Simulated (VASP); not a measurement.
Write the native input for VASP 6.6.1 that does the following.

```yaml
Task: single point
Functional: r2SCAN
Potentials_or_basis: VASP PAW PBE potentials, release 64 (Mg, Sn_d, Sb)
Cutoff: 660 eV
k_mesh: 6 × 6 × 4
Occupations: fermi-dirac, width 0.02 eV
Spin: no spin polarisation
Dipole_correction: no
Further_INCAR_settings: ALGO = Normal; EDIFF = 1e-06; NBANDS = 21
```

MgSnSb2:

```xyz
4
Lattice="4.6286 0.0000 0.0000 -2.3143 4.0085 0.0000 0.0000 0.0000 7.5252" Properties=species:S:1:pos:R:3 pbc="T T T"
Mg    0.0000    2.6723   -0.2219
Sn    2.3143    1.3362    3.9452
Sb    0.0000    2.6723    2.7358
Sb    2.3143    1.3362    6.7099
```

One way to write it, as run:

POSCAR

```
MgSnSb2
1.0
    4.6286143573      0.0000000000      0.0000000000
   -2.3143071787      4.0084976178      0.0000000000
    0.0000000000      0.0000000000      7.5251847826
Mg Sn Sb
1 1 2
Direct
    0.3333333333      0.6666666667     -0.0294816799
    0.6666666667      0.3333333333      0.5242701676
    0.3333333333      0.6666666667      0.3635509170
    0.6666666667      0.3333333333      0.8916605953
```

INCAR.step1

```
SYSTEM = MgSnSb2
ALGO = Normal
EDIFF = 1E-5
ENCUT = 660
GGA = PE
GGA_COMPAT = .False.
ISMEAR = -1
LASPH = .True.
LCHARG = .False.
LREAL = .False.
LWAVE = .True.
NBANDS = 21
NELM = 120
PREC = Accurate
SIGMA = 0.02
```

INCAR.step2

```
SYSTEM = MgSnSb2
ALGO = Normal
EDIFF = 1E-6
ENCUT = 660
GGA_COMPAT = .False.
ISIF = 2
ISMEAR = -1
ISTART = 1
LASPH = .True.
LCHARG = .False.
LMIXTAU = .True.
LREAL = .False.
LWAVE = .False.
METAGGA = R2SCAN
NBANDS = 21
NELM = 120
PREC = Accurate
SIGMA = 0.02
```

KPOINTS

```
k-points
0
Gamma
  6 6 4
  0 0 0
```

Potentials or basis: VASP PAW PBE potentials, release 64 (Mg, Sn_d, Sb).

The run is started by

```sh
$ cat potpaw_PBE.64/Mg/POTCAR potpaw_PBE.64/Sn_d/POTCAR potpaw_PBE.64/Sb/POTCAR > POTCAR
$ cp INCAR.step1 INCAR
$ mpirun -np 1 vasp_std > vasp.out
$ cp INCAR.step2 INCAR
$ mpirun -np 1 vasp_std > vasp.out
```

Results of the run:

| Property | Result |
| --- | --- |
| Pressure | 0.1 GPa |
| Largest force | 0.026 eV/Å |
| Band gap on the k mesh | zero (bands 13 and 14 overlap by 0.12 eV) |

Caveat: the PAW data sets were made with another functional, which shifts forces and pressure a little; spin-orbit coupling is left out, which moves the levels of the heavy elements.

It took 2.8 min on 1 thread of Intel(R) Xeon(R) 6975P-C (Granite Rapids), on a shared host, peak memory 0.42 GiB.
